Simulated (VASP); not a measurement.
# K2AlAgCl6 (Fm-3m) in VASP: single point with LDA

Aim: the single point of K2AlAgCl6 with LDA.

Everything below comes from runs of VASP 6.6.1. Logs are shortened: lines on timing, memory, paths and dates and some standing lists are left out, and cuts for length are marked.

### Step 1. The cell of the first run

It takes space group Fm-3m (No. 225, cubic). Conventional cell: a = 10.145 Å, b = 10.145 Å, c = 10.145 Å, α = 90.00°, β = 90.00°, γ = 90.00°. K (site symmetry -43m) has 12 Cl at 3.59 Å and 4 Al at 4.39 Å and 4 Ag at 4.39 Å within 4.7 Å. Al (site symmetry m-3m) has 6 Cl at 2.35 Å within 3.1 Å. Within 3.6 Å of Ag (site symmetry m-3m) lie 6 Cl at 2.72 Å. Cl (site symmetry 4mm) has 1 Al at 2.35 Å and 1 Ag at 2.72 Å within 3.1 Å.

### Step 2. Single point, LDA

POSCAR

```
K2AlAgCl6
1.0
    0.0000000000      5.0725340000      5.0725340000
    5.0725340000      0.0000000000      5.0725340000
    5.0725340000      5.0725340000      0.0000000000
K Al Ag Cl
2 1 1 6
Direct
    0.7500000000      0.7500000000      0.7500000000
    0.2500000000      0.2500000000      0.2500000000
    0.0000000000      0.0000000000      0.0000000000
    0.5000000000      0.5000000000      0.5000000000
    0.7685510000      0.2314490000      0.2314490000
    0.2314490000      0.2314490000      0.7685510000
    0.2314490000      0.7685510000      0.7685510000
    0.2314490000      0.7685510000      0.2314490000
    0.7685510000      0.2314490000      0.7685510000
    0.7685510000      0.7685510000      0.2314490000
```

INCAR.step1

```
PREC     = Accurate       # precision mode
ENCUT    = 400            # plane-wave cutoff, eV
EDIFF    = 1E-6           # SCF threshold, eV
ISMEAR   = 0              # smearing method
SIGMA    = 0.01           # smearing width, eV
LREAL    = False          # projectors in reciprocal space
LASPH    = True           # aspherical terms in the spheres
NELM     = 120            # most SCF steps
ALGO     = Normal         # electronic algorithm
ISIF     = 2              # what is computed and relaxed
LWAVE    = False          # write WAVECAR
LCHARG   = True           # write CHGCAR
LMAXMIX  = 4              # l up to which the mixer works
NBANDS   = 48             # bands
GGA_COMPAT= False        
NEDOS    = 2001           # points of the DOS
LORBIT   = 11             # projections on sites
```

KPOINTS.step1

```
regular mesh
0
Gamma
  3 3 3
```

INCAR.step2

```
PREC     = Accurate       # precision mode
ENCUT    = 400            # plane-wave cutoff, eV
EDIFF    = 1E-6           # SCF threshold, eV
ISMEAR   = -5             # smearing method
SIGMA    = 0.01           # smearing width, eV
LREAL    = False          # projectors in reciprocal space
LASPH    = True           # aspherical terms in the spheres
NELM     = 120            # most SCF steps
ALGO     = Normal         # electronic algorithm
ISIF     = 2              # what is computed and relaxed
LWAVE    = False          # write WAVECAR
LCHARG   = False          # write CHGCAR
LMAXMIX  = 4              # l up to which the mixer works
LORBIT   = 11             # projections on sites
NBANDS   = 48             # bands
NEDOS    = 1001           # points of the DOS
ICHARG   = 11             # starting density
GGA_COMPAT= False
```

KPOINTS.step2

```
regular mesh
0
Gamma
  5 5 5
```

Potentials or basis: VASP PAW LDA potentials, release 64 (K_sv, Al, Ag, Cl).

On the command line:

```console
cat potpaw_LDA.64/K_sv/POTCAR potpaw_LDA.64/Al/POTCAR potpaw_LDA.64/Ag/POTCAR potpaw_LDA.64/Cl/POTCAR > POTCAR
cp INCAR.step1 INCAR
cp KPOINTS.step1 KPOINTS
mpirun -np 1 vasp_std > vasp.out
cp INCAR.step2 INCAR
cp KPOINTS.step2 KPOINTS
mpirun -np 1 vasp_std > vasp.out
```

OUTCAR:

```text
PREC = Accurate
   ENCUT = 400
   EDIFF = 1E-6
   ISMEAR = -5
   LREAL = False
   LASPH = True
   NELM = 120
   ISIF = 2
   LORBIT = 11
   ICHARG = 11

 ion  position               nearest neighbor table
   1  0.750  0.750  0.750-
   2  0.250  0.250  0.250-
   3  0.000  0.000  0.000-   5 2.35   6 2.35   7 2.35   8 2.35   9 2.35  10 2.35
   4  0.500  0.500  0.500-   5 2.72   6 2.72   7 2.72   8 2.72   9 2.72  10 2.72
   5  0.769  0.231  0.231-   3 2.35   4 2.72
   6  0.231  0.231  0.769-   3 2.35   4 2.72
   7  0.231  0.769  0.769-   3 2.35   4 2.72
   8  0.231  0.769  0.231-   3 2.35   4 2.72
   9  0.769  0.231  0.769-   3 2.35   4 2.72
  10  0.769  0.769  0.231-   3 2.35   4 2.72

  LATTYP: Found a face centered cubic cell.
 ALAT       =    10.1450680000

  Lattice vectors:

 A1 = (   0.0000000000,   5.0725340000,   5.0725340000)
 A2 = (   5.0725340000,   0.0000000000,   5.0725340000)
 A3 = (   5.0725340000,   5.0725340000,   0.0000000000)

Analysis of symmetry for initial positions (statically):
=====================================================================
 Subroutine PRICEL returns:
 Original cell was already a primitive cell.

 Routine SETGRP: Setting up the symmetry group for a
 face centered cubic supercell.

 Subroutine GETGRP returns: Found 48 space group operations
 (whereof 48 operations were pure point group operations)
 out of a pool of 48 trial point group operations.

The static configuration has the point symmetry O_h .

Analysis of symmetry for dynamics (positions and initial velocities):
=====================================================================
 Subroutine PRICEL returns:
 Original cell was already a primitive cell.

 Routine SETGRP: Setting up the symmetry group for a
 face centered cubic supercell.

 Subroutine GETGRP returns: Found 48 space group operations
 (whereof 48 operations were pure point group operations)
 out of a pool of 48 trial point group operations.

The dynamic configuration has the point symmetry O_h .

 Subroutine INISYM returns: Found 48 space group operations
 (whereof 48 operations are pure point group operations),
 and found     1 'primitive' translations

----------------------------------------------------------------------------------------

                                     Primitive cell

  volume of cell :     261.0387

  direct lattice vectors                    reciprocal lattice vectors
     0.000000000  5.072534000  5.072534000    -0.098570064  0.098570064  0.098570064
     5.072534000  0.000000000  5.072534000     0.098570064 -0.098570064  0.098570064
     5.072534000  5.072534000  0.000000000     0.098570064  0.098570064 -0.098570064

  length of vectors
     7.173646378  7.173646378  7.173646378     0.170728359  0.170728359  0.170728359

  position of ions in fractional coordinates (direct lattice)
     0.750000000  0.750000000  0.750000000
     0.250000000  0.250000000  0.250000000
     0.000000000  0.000000000  0.000000000
     0.500000000  0.500000000  0.500000000
     0.768551000  0.231449000  0.231449000
     0.231449000  0.231449000  0.768551000
     0.231449000  0.768551000  0.768551000
     0.231449000  0.768551000  0.231449000
     0.768551000  0.231449000  0.768551000
     0.768551000  0.768551000  0.231449000

  ion indices of the primitive-cell ions
   primitive index   ion index
                 1           1
                 2           2
                 3           3
                 4           4
                 5           5
                 6           6
                 7           7
                 8           8
                 9           9
                10          10

----------------------------------------------------------------------------------------

 KPOINTS: regular mesh

Automatic generation of k-mesh.
 Grid dimensions read from file:
 generate k-points for:    5    5    5

 Generating k-lattice:

  Cartesian coordinates                     Fractional coordinates (reciprocal lattice)
    -0.019714013  0.019714013  0.019714013     0.200000000  0.000000000  0.000000000
     0.019714013 -0.019714013  0.019714013     0.000000000  0.200000000  0.000000000
     0.019714013  0.019714013 -0.019714013     0.000000000  0.000000000  0.200000000

  Length of vectors
     0.034145672  0.034145672  0.034145672

  Shift w.r.t. Gamma in fractional coordinates (k-lattice)
     0.000000000  0.000000000  0.000000000

 TETIRR: Found     24 inequivalent tetrahedra from      750

 Subroutine IBZKPT returns following result:
 ===========================================

 Found     10 irreducible k-points:

 Following reciprocal coordinates:
            Coordinates               Weight
  0.000000  0.000000  0.000000      1.000000
  0.200000  0.000000  0.000000      8.000000
  0.400000  0.000000  0.000000      8.000000
  0.200000  0.200000  0.000000      6.000000
  0.400000  0.200000  0.000000     24.000000
 -0.400000  0.200000  0.000000     24.000000
 -0.200000  0.200000  0.000000     12.000000
  0.400000  0.400000  0.000000      6.000000
 -0.400000  0.400000  0.000000     12.000000
 -0.400000  0.400000  0.200000     24.000000
   k-points           NKPTS =     10   k-points in BZ     NKDIM =     10   number of bands    NBANDS=     48
   number of dos      NEDOS =   1001   number of ions     NIONS =     10
   total plane-waves  NPLWV = 110592
   dimension x,y,z NGX =    48 NGY =   48 NGZ =   48
   dimension x,y,z NGXF=    96 NGYF=   96 NGZF=   96
   ions per type =               2   1   1   6
   NGX,Y,Z   is equivalent  to a cutoff of  11.12, 11.12, 11.12 a.u.
   NGXF,Y,Z  is equivalent  to a cutoff of  22.25, 22.25, 22.25 a.u.
 SYSTEM =  unknown system
   PREC   = accura    normal or accurate (medium, high low for compatibility)
   ISTART =      0    job   : 0-new  1-cont  2-samecut
   ICHARG =     11    charge: 1-file 2-atom 10-const
   ISPIN  =      1    spin polarized calculation?
   LNONCOLLINEAR =      F non collinear calculations
   LSORBIT =      F    spin-orbit coupling
   LASPH  =      T    aspherical Exc in radial PAW
   ENCUT  =  400.0 eV  29.40 Ry    5.42 a.u.  11.70 11.70 11.70*2*pi/ulx,y,z
   NELM   =    120;   NELMIN=  2; NELMDL=  0     # of ELM steps
   EDIFF  = 0.1E-05   stopping-criterion for ELM
   LREAL  =      F    real-space projection
   EDIFFG = 0.1E-04   stopping-criterion for IOM
   NSW    =      0    number of steps for IOM
   IBRION =     -1    ionic relax: 0-MD 1-quasi-New 2-CG
   NFREE  =      0    steps in history (QN), initial steepest desc. (CG)
   ISIF   =      2    stress and relaxation
   ISYM   =      2    0-nonsym 1-usesym 2-fastsym
   POTIM  = 0.5000    time-step for ionic-motion
   TEBEG  =    0.0;   TEEND  =   0.0 temperature during run
   PSTRESS=    0.0 pullay stress
   NELECT =      74.0000    total number of electrons
   NUPDOWN=      -1.0000    fix difference up-down
   EMIN   =  10.00;   EMAX   =-10.00  energy-range for DOS
   EFERMI =   0.00;   METHOD = LEGACY
   ISMEAR =    -5;   SIGMA  =   0.01  broadening in eV -4-tet -1-fermi 0-gaus
   EFERMI_NEDOS =   21; number of points for ismear=-14 and -15
   IALGO  =     38    algorithm
   IMIX   =      4    mixing-type and parameters
     AMIX     =   0.40;   BMIX     =  1.00
     AMIX_MAG =   1.60;   BMIX_MAG =  1.00
  volume/ion in A,a.u.               =      26.10       176.16
  Fermi-wavevector in a.u.,A,eV,Ry     =   1.075434  2.032276 15.735932  1.156558
  Thomas-Fermi vector in A             =   2.211290
   LORBIT       =     11    0 simple, 1 ext, 2 COOP (PROOUT), +10 PAW based schemes
   GGA     = CA    functional components
   LHFCALC =     F    Hartree Fock is set to
   AEXX    =    0.0000 exact exchange contribution
   IVDW    =     0    specifies the selected vdW correction
   LEPSILON=     F    determine dielectric tensor
   LRPA    =     F    only Hartree local field effects (RPA)
 non-spin polarized calculation
 Fermi weights with tetrahedron method with Bloechl corrections
  energy-cutoff  :      400.00
  volume of cell :      261.04
 maximum number of plane-waves:      4761

 number of electron      74.0000010 magnetization

 Free energy of the ion-electron system (eV)
  ---------------------------------------------------
  ext. energy  EPLUGINS =         0.00000000
  ---------------------------------------------------
  free energy    TOTEN  =       -38.54356603 eV

  energy without entropy =      -38.54356603  energy(sigma->0) =      -38.54356603

 E-fermi :   0.4024     XC(G=0):  -8.8140

 val. band max:        0.3773660719   @ k =   0.0000   0.0000   0.0000
 cond. band min:       2.3560981578   @ k =   0.0000   0.0000   0.0000
 fundamental gap:      1.9787320859
 Fermi energy:         0.4024173284

 k-point     1 :       0.0000    0.0000    0.0000
  band No.  band energies     occupation
      1     -27.7466      2.00000
      2     -27.7449      2.00000
      3     -13.9022      2.00000
      4     -13.1234      2.00000
      5     -13.1234      2.00000
      6     -13.1234      2.00000
[... 40 lines left out ...]
     47       7.5788      0.00000
     48       7.5788      0.00000

 k-point     2 :       0.2000    0.0000    0.0000
  band No.  band energies     occupation
      1     -27.7464      2.00000
      2     -27.7451      2.00000
      3     -13.8722      2.00000
      4     -13.1784      2.00000
      5     -13.1160      2.00000
      6     -13.1160      2.00000
[... 40 lines left out ...]
     47       7.8113      0.00000
     48       7.8149      0.00000

 k-point     3 :       0.4000    0.0000    0.0000
  band No.  band energies     occupation
      1     -27.7460      2.00000
      2     -27.7455      2.00000
      3     -13.8123      2.00000
      4     -13.2773      2.00000
      5     -13.1024      2.00000
      6     -13.1024      2.00000
[... 346 lines left out ...]
     47       8.2234      0.00000
     48       8.4000      0.00000

 k-point    10 :      -0.4000    0.4000    0.2000
  band No.  band energies     occupation
      1     -27.7459      2.00000
      2     -27.7456      2.00000
      3     -13.7895      2.00000
      4     -13.2284      2.00000
      5     -13.1489      2.00000
      6     -13.1274      2.00000
[... 40 lines left out ...]
     47       8.3162      0.00000
     48       8.4811      0.00000

------------------------ aborting loop because EDIFF is reached ----------------------------------------

  FORCE on cell =-STRESS in cart. coord.  units (eV):
  Direction    XX          YY          ZZ          XY          YZ          ZX
  --------------------------------------------------------------------------------------
  -------------------------------------------------------------------------------------
  Total       -6.0642846     -6.0642846     -6.0642846      0.0000000     -0.0000000      0.0000000
  in kB      -37.2207621    -37.2207621    -37.2207621      0.0000000     -0.0000000      0.0000000
  external PRESSURE =     -37.2207621 kB  Pullay stress =       0.0000000 kB

 VOLUME and BASIS-vectors are now :
 -----------------------------------------------------------------------------
  energy-cutoff  :      400.00
  volume of cell :      261.04
      direct lattice vectors                 reciprocal lattice vectors
     0.000000000  5.072534000  5.072534000    -0.098570064  0.098570064  0.098570064
     5.072534000  0.000000000  5.072534000     0.098570064 -0.098570064  0.098570064
     5.072534000  5.072534000  0.000000000     0.098570064  0.098570064 -0.098570064

 POSITION                                       TOTAL-FORCE (eV/Angst)
 -----------------------------------------------------------------------------------
      7.60880      7.60880      7.60880        -0.000000     -0.000000      0.000000
      2.53627      2.53627      2.53627        -0.000000      0.000000      0.000000
      0.00000      0.00000      0.00000        -0.000000      0.000000      0.000000
      5.07253      5.07253      5.07253        -0.000000      0.000000      0.000000
      2.34807      5.07253      5.07253         0.052084      0.000000      0.000000
      5.07253      5.07253      2.34807        -0.000000      0.000000      0.052084
      7.79700      5.07253      5.07253        -0.052084      0.000000      0.000000
      5.07253      2.34807      5.07253        -0.000000      0.052084      0.000000
      5.07253      7.79700      5.07253        -0.000000     -0.052084      0.000000
      5.07253      5.07253      7.79700        -0.000000      0.000000     -0.052084
 -----------------------------------------------------------------------------------
    total drift:                               -0.000000      0.000000     -0.000000

  FREE ENERGIE OF THE ION-ELECTRON SYSTEM (eV)
  ---------------------------------------------------
  free  energy   TOTEN  =       -38.5435660251 eV

  energy  without entropy=      -38.5435660251  energy(sigma->0) =      -38.54356603

 total charge

# of ion       s       p       d       tot
------------------------------------------
    1        1.947   5.550   0.012   7.509
    2        1.947   5.550   0.012   7.509
    3        0.322   0.313   0.000   0.634
    4        0.197   0.152   9.351   9.699
    5        1.591   3.517   0.000   5.108
    6        1.591   3.517   0.000   5.108
    7        1.591   3.517   0.000   5.108
    8        1.591   3.517   0.000   5.108
    9        1.591   3.517   0.000   5.108
   10        1.591   3.517   0.000   5.108
--------------------------------------------------
tot         13.958  32.665   9.374  55.998
```

It took 3.4 min on 1 thread of Intel Xeon (Emerald Rapids), shared host; peak memory 0.27 GiB.

What came out:

```yaml
Valence_electrons_inside_the_program's_atomic_spheres: K 7.51; Al 0.63; Ag 9.70; Cl 5.11
```
